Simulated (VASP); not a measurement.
# MoSeS in VASP: single point with LDA

Aim: the single point of MoSeS with LDA.

All numbers are computed with VASP 6.6.1; they aren't measurements. Logs are shortened: lines on timing, memory, paths and dates and some standing lists are left out, and cuts for length are marked.

## 1. The cell of the first run

The cell holds a sheet with vacuum, 3 atoms: a = 3.181 Å, b = 3.181 Å, c = 30.200 Å, α = 90.00°, β = 90.00°, γ = 120.00°.

## 2. Single point, LDA

Contents of INCAR:

```
ALGO     = Normal         # electronic algorithm
DIPOL    = 0.5 0.5 0.284
EDIFF    = 1E-6           # SCF threshold, eV
ENCUT    = 400            # plane-wave cutoff, eV
GGA      = CA             # functional
GGA_COMPAT= False        
IDIPOL   = 3            
ISIF     = 2              # what is computed and relaxed
ISMEAR   = 0              # smearing method
LASPH    = True           # aspherical terms in the spheres
LCHARG   = False          # write CHGCAR
LDIPOL   = True         
LREAL    = False          # projectors in reciprocal space
LWAVE    = False          # write WAVECAR
NBANDS   = 20             # bands
NELM     = 120            # most SCF steps
NELMDL   = -8           
PREC     = Accurate       # precision mode
SIGMA    = 0.03           # smearing width, eV
```

Contents of KPOINTS:

```
k-points
0
Gamma
  12 12 1
```

Contents of POSCAR:

```
MoSeS
1.0
    3.1813234803      0.0000000000      0.0000000000
   -1.5906617401      2.7551069516      0.0000000000
    0.0000000000      0.0000000000     30.1999999990
S Mo Se
1 1 1
Direct
    0.6666666667      0.3333333333      0.2318149739
    0.3333333333      0.6666666667      0.2821044593
    0.6666666667      0.3333333333      0.3380673219
```

Potentials or basis: VASP PAW LDA potentials, release 64 (S, Mo_sv, Se).

On the command line:

```
$ cat potpaw_LDA.64/S/POTCAR potpaw_LDA.64/Mo_sv/POTCAR potpaw_LDA.64/Se/POTCAR > POTCAR
$ mpirun -np 1 vasp_std > vasp.out
```

OUTCAR:

```text
EDIFF = 1E-6
   ENCUT = 400
   GGA = CA
   ISIF = 2
   ISMEAR = 0
   LASPH = True
   LREAL = False
   NELM = 120
   NELMDL = -8
   PREC = Accurate

 ion  position               nearest neighbor table
   1  0.667  0.333  0.232-   2 2.38   2 2.38   2 2.38
   2  0.333  0.667  0.282-   1 2.38   1 2.38   1 2.38   3 2.50   3 2.50   3 2.50
   3  0.667  0.333  0.338-   2 2.50   2 2.50   2 2.50

  LATTYP: Found a hexagonal cell.
 ALAT       =     3.1813234803
 C/A-ratio  =     9.4929045053

  Lattice vectors:

 A1 = (   3.1813234803,   0.0000000000,   0.0000000000)
 A2 = (  -1.5906617401,   2.7551069516,   0.0000000000)
 A3 = (   0.0000000000,   0.0000000000,  30.1999999990)

Analysis of symmetry for initial positions (statically):
=====================================================================
 Subroutine PRICEL returns:
 Original cell was already a primitive cell.

 Routine SETGRP: Setting up the symmetry group for a
 hexagonal supercell.

 Subroutine GETGRP returns: Found  6 space group operations
 (whereof  6 operations were pure point group operations)
 out of a pool of 24 trial point group operations.

The static configuration has the point symmetry C_3v.

Analysis of symmetry for dynamics (positions and initial velocities):
=====================================================================
 Subroutine PRICEL returns:
 Original cell was already a primitive cell.

 Routine SETGRP: Setting up the symmetry group for a
 hexagonal supercell.

 Subroutine GETGRP returns: Found  6 space group operations
 (whereof  6 operations were pure point group operations)
 out of a pool of 24 trial point group operations.

The dynamic configuration has the point symmetry C_3v.

 Subroutine INISYM returns: Found  6 space group operations
 (whereof  6 operations are pure point group operations),
 and found     1 'primitive' translations

----------------------------------------------------------------------------------------

                                     Primitive cell

  volume of cell :     264.6996

  direct lattice vectors                    reciprocal lattice vectors
     3.181323480  0.000000000  0.000000000     0.314334586  0.181481158  0.000000000
    -1.590661740  2.755106952  0.000000000     0.000000000  0.362962316  0.000000000
     0.000000000  0.000000000 30.199999999     0.000000000  0.000000000  0.033112583

  length of vectors
     3.181323480  3.181323480 30.199999999     0.362962316  0.362962316  0.033112583
[... 81 lines left out ...]
   IBRION =     -1    ionic relax: 0-MD 1-quasi-New 2-CG
   NFREE  =      0    steps in history (QN), initial steepest desc. (CG)
   ISIF   =      2    stress and relaxation
   ISYM   =      2    0-nonsym 1-usesym 2-fastsym
   POTIM  = 0.5000    time-step for ionic-motion
   TEBEG  =    0.0;   TEEND  =   0.0 temperature during run
   PSTRESS=    0.0 pullay stress
   NELECT =      26.0000    total number of electrons
   NUPDOWN=      -1.0000    fix difference up-down
   EMIN   =  10.00;   EMAX   =-10.00  energy-range for DOS
   EFERMI =   0.00;   METHOD = LEGACY
   ISMEAR =     0;   SIGMA  =   0.03  broadening in eV -4-tet -1-fermi 0-gaus
   EFERMI_NEDOS =   21; number of points for ismear=-14 and -15
   IALGO  =     38    algorithm
   IMIX   =      4    mixing-type and parameters
     AMIX     =   0.40;   BMIX     =  1.00
     AMIX_MAG =   1.60;   BMIX_MAG =  1.00
  volume/ion in A,a.u.               =      88.23       595.43
  Fermi-wavevector in a.u.,A,eV,Ry     =   0.755350  1.427404  7.762852  0.570554
  Thomas-Fermi vector in A             =   1.853224
   LORBIT       =      0    0 simple, 1 ext, 2 COOP (PROOUT), +10 PAW based schemes
   GGA     = CA    functional components
   LHFCALC =     F    Hartree Fock is set to
   AEXX    =    0.0000 exact exchange contribution
   IVDW    =     0    specifies the selected vdW correction
   LEPSILON=     F    determine dielectric tensor
   LRPA    =     F    only Hartree local field effects (RPA)
 non-spin polarized calculation
 Gauss-broadening in eV      SIGMA  =   0.03
  energy-cutoff  :      400.00
  volume of cell :      264.70
 maximum number of plane-waves:      4846
 NGX is ok and might be reduce to    24

 number of electron      26.0000000 magnetization

 dipolmoment           0.000000      0.000000     -0.033806 electrons x Angstroem

 Free energy of the ion-electron system (eV)
  ---------------------------------------------------
  ext. energy  EPLUGINS =         0.00000000
  ---------------------------------------------------
  free energy    TOTEN  =       -23.41220978 eV

  energy without entropy =      -23.41220978  energy(sigma->0) =      -23.41220978

 E-fermi :  -3.1105     XC(G=0):  -2.6928

 val. band max:       -3.2666377090   @ k =   0.3333   0.3333   0.0000
 cond. band min:      -1.5072758820   @ k =   0.3333   0.3333   0.0000
 fundamental gap:      1.7593618269
 Fermi energy:        -3.1104541097

 k-point     1 :       0.0000    0.0000    0.0000
  band No.  band energies     occupation
      1     -63.6281      2.00000
      2     -38.0305      2.00000
      3     -37.7573      2.00000
      4     -37.7573      2.00000
      5     -17.6993      2.00000
      6     -16.2651      2.00000
[... 426 lines left out ...]
     19       3.9297      0.00000
     20       6.1262      0.00000

------------------------ aborting loop because EDIFF is reached ----------------------------------------

 vacuum level on the upper side and lower side of the slab       (xc-potential included)        -0.349         0.335

  FORCE on cell =-STRESS in cart. coord.  units (eV):
  Direction    XX          YY          ZZ          XY          YZ          ZX
  --------------------------------------------------------------------------------------
  -------------------------------------------------------------------------------------
  Total        0.0443730      0.0443730      0.0720872      0.0000000      0.0000000     -0.0000000
  in kB        0.2685814      0.2685814      0.4363307      0.0000000      0.0000000     -0.0000000
  external PRESSURE =       0.3244978 kB  Pullay stress =       0.0000000 kB

 VOLUME and BASIS-vectors are now :
 -----------------------------------------------------------------------------
  energy-cutoff  :      400.00
  volume of cell :      264.70
      direct lattice vectors                 reciprocal lattice vectors
     3.181323480  0.000000000  0.000000000     0.314334586  0.181481158  0.000000000
    -1.590661740  2.755106952  0.000000000     0.000000000  0.362962316  0.000000000
     0.000000000  0.000000000 30.199999999     0.000000000  0.000000000  0.033112583

 POSITION                                       TOTAL-FORCE (eV/Angst)
 -----------------------------------------------------------------------------------
      1.59066      0.91837      7.00081        -0.000000      0.000000     -0.020546
     -0.00000      1.83674      8.51955         0.000000     -0.000000     -0.060243
      1.59066      0.91837     10.20963         0.000000      0.000000      0.080789
 -----------------------------------------------------------------------------------
    total drift:                               -0.000000     -0.000000      0.000831

  FREE ENERGIE OF THE ION-ELECTRON SYSTEM (eV)
  ---------------------------------------------------
  free  energy   TOTEN  =       -23.4122097783 eV

  energy  without entropy=      -23.4122097783  energy(sigma->0) =      -23.41220978

 vacuum level on the upper side and lower side of the slab         2.267         2.965
```

OSZICAR:

```text
N       E                     dE             d eps       ncg     rms          rms(c)
DAV:   1     0.129440445662E+03    0.12944E+03   -0.11648E+04  1056   0.794E+02
DAV:   2    -0.142941252113E+02   -0.14373E+03   -0.14001E+03  1084   0.191E+02
DAV:   3    -0.245163767139E+02   -0.10222E+02   -0.10163E+02   980   0.483E+01
DAV:   4    -0.246656724860E+02   -0.14930E+00   -0.14903E+00   948   0.651E+00
[... 19 lines left out ...]
DAV:  24    -0.234122020959E+02   -0.35858E-05   -0.13866E-07   732   0.123E-03    0.782E-04
DAV:  25    -0.234122055670E+02   -0.34711E-05   -0.50658E-08   592   0.741E-04    0.222E-04
DAV:  26    -0.234122082084E+02   -0.26414E-05   -0.63522E-08   640   0.597E-04    0.445E-04
DAV:  27    -0.234122092139E+02   -0.10055E-05   -0.14193E-08   556   0.451E-04    0.223E-04
DAV:  28    -0.234122097783E+02   -0.56437E-06   -0.63941E-09   528   0.291E-04
   1 F= -.23412210E+02 E0= -.23412210E+02  d E =-.398321E-15
```

stdout:

```text
POSCAR found type information on POSCAR S MoSe
 POSCAR found :  3 types and       3 ions
 scaLAPACK will be used
 LDA part: xc-table for (Slater(with rela. corr.)+CA(PZ))
 , standard interpolation
 POSCAR, INCAR and KPOINTS ok, starting setup
 FFT: planning ... GRIDC
 FFT: planning ... GRID_SOFT
 FFT: planning ... GRID
 WAVECAR not read
 entering main loop
```

It took 2.3 min on 1 thread of Intel Xeon (Emerald Rapids), shared host; peak memory 0.29 GiB.

What came out:

```yaml
Free_energy: -23.4122 eV
Largest_force: 0.081 eV/Å
Band_gap_on_the_k_mesh: 1.76 eV
```

Forces on the atoms (eV/Å):
```
S    0.000  0.000 -0.021
Mo   0.000  0.000 -0.060
Se   0.000  0.000  0.081
```

Levels at points of the mesh, in eV from the valence-band top:
```csv
k point,band 11,band 12,band 13,band 14,band 15,band 16
"(0.00, 0.00, 0.00)",-1.15,-1.15,-0.10,3.03,3.03,3.41
"(0.50, 0.00, 0.00)",-1.92,-0.62,-0.61,2.31,2.71,3.84
```
